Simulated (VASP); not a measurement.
CdO:

```
CELL_PARAMETERS angstrom
0.00000 2.34529 2.34529
2.34529 0.00000 2.34529
2.34529 2.34529 0.00000
ATOMIC_POSITIONS crystal
Cd 0.00000 0.00000 0.00000
O 0.50000 0.50000 0.50000
```

Base run:

```yaml
Program: VASP 6.6.1
Functional: PBEsol
Potentials_or_basis: VASP PAW PBE potentials, release 64 (Cd, O)
Cutoff: 600 eV
k_mesh: 9 × 9 × 9
Occupations: fermi-dirac, width 0.05 eV
Spin: no spin polarisation
```

Its results: band gap on the k mesh zero (bands 9 and 10 overlap by 0.48 eV); pressure 1.3 GPa.

Task: The run is repeated on the same cell with these changes: functional from PBEsol to r2SCAN; cutoff from 600 eV to 660 eV. What comes out?

Result: Band gap on the k mesh 0.13 eV (least direct gap 1.46 eV); pressure 3.1 GPa.

Caveats: semilocal functionals underestimate gaps, and a narrow one can read as zero; the PAW data sets were made with another functional, which shifts forces and pressure a little; the cell stands under pressure (at least some runs); the smearing spreads over this small gap (at least some runs); an odd mesh through Γ misses points on the zone boundary, where band edges can lie (at least some runs).

Wall-clock times with 2 atoms in the input: PBEsol single point, 15 s; r2SCAN single point, 66 s. They ran on one MPI rank of Intel Xeon Platinum 8259CL (Skylake/Cascade Lake). Launch command: `mpirun -np 1 vasp_std > vasp.out`. The times give a sense of scale, and aren't a controlled comparison. The hosts were shared with other jobs, which can slow a run.
